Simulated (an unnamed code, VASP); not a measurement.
**WSe2 in VASP and in the unnamed code**

```
W Se
1.0
     3.31794    0.00000    0.00000
    -1.65897    2.78722    0.00000
     0.00000    0.00000   16.65814
W Se
1 2
Direct
  0.00000 0.00000 0.00000
  0.33333 0.66667 0.09979
  0.33333 0.66667 0.90021
```

Change from the starting cell: strain -0.0300 x Voigt [0, 1, 0, 0, 0, 0], atoms carried along.

Alike in both runs: task single point; functional PBEsol; dispersion D3(BJ); k mesh 12 × 12 × 2; occupations gaussian, width 0.05 eV; no spin polarisation.

|  | VASP | unnamed code |
| --- | --- | --- |
| version | VASP 6.6.1 | unnamed code |
| potentials or method | VASP PAW PBE potentials, release 64 (W_sv, Se) | scalar-relativistic, plane waves, PAW |
| plane-wave cutoff (eV) | 520 | 420 |
| valence electrons in the cell | 26 | 46 |

```csv
,VASP,unnamed code,unnamed code less VASP
gap on the k mesh at the Fermi level (eV),1.67,1.67,+0.004
least direct gap on the mesh (eV),1.67,1.67,+0.004
rms of the force components (eV/Å),0.145,0.125,-0.0202
```

VASP's potentials were made for PBE, not for PBEsol. Atom by atom the forces differ by 0.030 eV/Å (rms over components). VASP's potentials hold 26 valence electrons a cell and the unnamed code's 46, so a difference there can come from the potentials and not from the codes. The unnamed code's warnings: xc potential rough in thin density.

Spin-orbit coupling is off throughout.

Cost of the runs:

- unnamed code: 41 s of wall time on 1 thread of an Arm Neoverse V1, started by `dft run input.yaml --threads 1 --pin off --max-ram 2560MiB --backend cpu --events-out ev --progress --plain --runs-dir out`.

Each run was timed once on a shared host, so it is rough. A time includes anything else that the run computed. The unnamed code was a development build.
